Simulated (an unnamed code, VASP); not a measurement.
**One calculation of CaZr2N3, two programs**

```xyz
6
Lattice="5.1324 0.0000 0.0000 -2.5662 4.4448 0.0000 0.0000 0.0000 3.9819" Properties=species:S:1:pos:R:3 pbc="T T T"
Ca    0.0000    0.0000    0.0000
Zr    0.0000    2.9632    0.0000
Zr    2.5662    1.4816    0.0000
N     2.5662    0.0000    1.9910
N     1.2831    2.2224    1.9910
N    -1.2831    2.2224    1.9910
```

Change from the starting cell: species swapped into the SmAl3Pd2 type (P6/mmm, No. 191).

Alike in both runs: task single point; functional PBE; k mesh 6 × 6 × 4; occupations gaussian, width 0.1 eV; no spin polarisation.

|  | VASP | unnamed code |
| --- | --- | --- |
| version | VASP 6.6.1 | unnamed code |
| potentials or method | VASP PAW PBE potentials, release 64 (Ca_sv, Zr_sv, N) | scalar-relativistic, plane waves, PAW |
| plane-wave cutoff (eV) | 520 | 420 |
| valence electrons in the cell | 49 | 49 |

|  | VASP | unnamed code | unnamed code less VASP |
| --- | --- | --- | --- |
| gap on the k mesh at the Fermi level (eV) | none | none | - |
| pressure (GPa) | -8.8 | -8.9 | -0.10 |
| traceless stress, the component that is largest in VASP (GPa) | -46.12 | -46.10 | +0.020 |

A gap of «none» marks a metal or a gap that the smearing closes. With one functional, cell and mesh, what is left measures potentials, basis and numerics.

The k mesh is coarse, so the values compare programs but aren't converged.

Cost of the runs:

- unnamed code: 3.4 s of wall time on 1 thread of an AMD EPYC 7R43 (Zen 3), started by `dft run input.yaml --threads 1 --pin off --max-ram 2560MiB --backend cpu --events-out ev --progress --plain --runs-dir out`.

Each time is that of a single run on a host shared with other jobs, which can slow it. A time includes anything else that the run computed. The unnamed code was a development build.
